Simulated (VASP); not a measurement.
A run of VASP 6.6.1 is set up as follows.

INCAR

```
SYSTEM = Si2Mo
ALGO = Normal
EDIFF = 1E-6
ENCUT = 520
GGA = PS
ISIF = 2
ISMEAR = -1
LASPH = .True.
LCHARG = .False.
LREAL = .False.
LWAVE = .False.
NBANDS = 18
NELM = 100
PREC = Accurate
SIGMA = 0.05
```

File KPOINTS:

```
k-points
0
Gamma
  12 12 12
  0 0 0
```

Contents of POSCAR:

```
Si2Mo
1.0
   -1.5949857990      1.5949857990      3.9109807004
    1.5949857990     -1.5949857990      3.9109807004
    1.5949857990      1.5949857990     -3.9109807004
Mo Si
1 2
Direct
    0.0000000000      0.0000000000      0.0000000000
    0.6649529398      0.6649529398      0.0000000000
    0.3350470602      0.3350470602      0.0000000000
```

Potentials or basis: VASP PAW PBE potentials, release 64 (Mo_sv, Si).

Command:

```sh
$ cat potpaw_PBE.64/Mo_sv/POTCAR potpaw_PBE.64/Si/POTCAR > POTCAR
$ mpirun -np 1 vasp_std > vasp.out
```

**Question.** What does it give for the largest force?

**Answer.** 0.004 eV/Å.

**Question.** What does it give for the band gap on the k mesh?

**Answer.** Zero (bands 11 and 12 overlap by 0.95 eV).

Forces on the atoms (eV/Å):
```
Mo   0.000  0.000  0.000
Si   0.000  0.000  0.004
Si   0.000  0.000 -0.004
```

Caveat: the PAW data sets were made with another functional, which shifts forces and pressure a little.

Time and hardware: the PBEsol single point behind this (3 atoms in its input) took 89 s of wall time on one MPI rank of Intel Xeon Platinum 8488C (Sapphire Rapids). The host was shared with other jobs, which can slow a run.
